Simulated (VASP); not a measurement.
Wanted: the native input for a VASP 6.6.1 run.

| Item | Value |
| --- | --- |
| Task | single point |
| Functional | r2SCAN |
| Potentials or basis | VASP PAW PBE potentials, release 64 (K_sv) |
| Cutoff | 550 eV |
| k mesh | 12 × 12 × 12 |
| Occupations | gaussian, width 0.05 eV |
| Spin | no spin polarisation |
| Dipole correction | no |
| Further INCAR settings | ALGO = Normal; EDIFF = 1e-06; NBANDS = 10 |

The system is K.

```
K
1.0
    -2.67412    2.67412    2.67412
     2.67412   -2.67412    2.67412
     2.67412    2.67412   -2.67412
K
1
Direct
  0.00000 0.00000 0.00000
```

These files were run (other wordings do the same):

POSCAR

```
K
1.0
   -2.6741247405      2.6741247405      2.6741247405
    2.6741247405     -2.6741247405      2.6741247405
    2.6741247405      2.6741247405     -2.6741247405
K
1
Direct
    0.0000000000      0.0000000000      0.0000000000
```

INCAR.step1

```
SYSTEM = K
  PREC = Accurate
  ENCUT = 550
  ISMEAR = 0
  SIGMA = 0.05
  LREAL = .False.
  LASPH = .True.
  NELM = 120
  NBANDS = 10
  GGA = PE
  ALGO = Normal
  EDIFF = 1E-5
  LWAVE = .True.
  LCHARG = .False.
  GGA_COMPAT = .False.
```

INCAR.step2

```
SYSTEM = K
  PREC = Accurate
  ENCUT = 550
  EDIFF = 1E-6
  ISMEAR = 0
  SIGMA = 0.05
  LREAL = .False.
  LASPH = .True.
  NELM = 120
  ALGO = Normal
  ISIF = 2
  LWAVE = .False.
  LCHARG = .False.
  METAGGA = R2SCAN
  LMIXTAU = .True.
  NBANDS = 10
  ISTART = 1
  GGA_COMPAT = .False.
```

KPOINTS

```
regular mesh
0
Gamma
  12 12 12
  0 0 0
```

Potentials or basis: VASP PAW PBE potentials, release 64 (K_sv).

Run with:

```bash
$ cat potpaw_PBE.64/K_sv/POTCAR > POTCAR
$ cp INCAR.step1 INCAR
$ mpirun -np 1 vasp_std > vasp.out
$ cp INCAR.step2 INCAR
$ mpirun -np 1 vasp_std > vasp.out
```

Results of the run:

| Item | Value |
| --- | --- |
| Pressure | 0.0 GPa |
| Band gap on the k mesh | zero (an odd number of electrons rules out a gap without spin polarisation) |

Caveat: the PAW data sets were made with another functional, which shifts forces and pressure a little.

Run time: 3.2 min on 1 thread of Intel Xeon 8481C (shared host), peak memory 0.24 GiB.
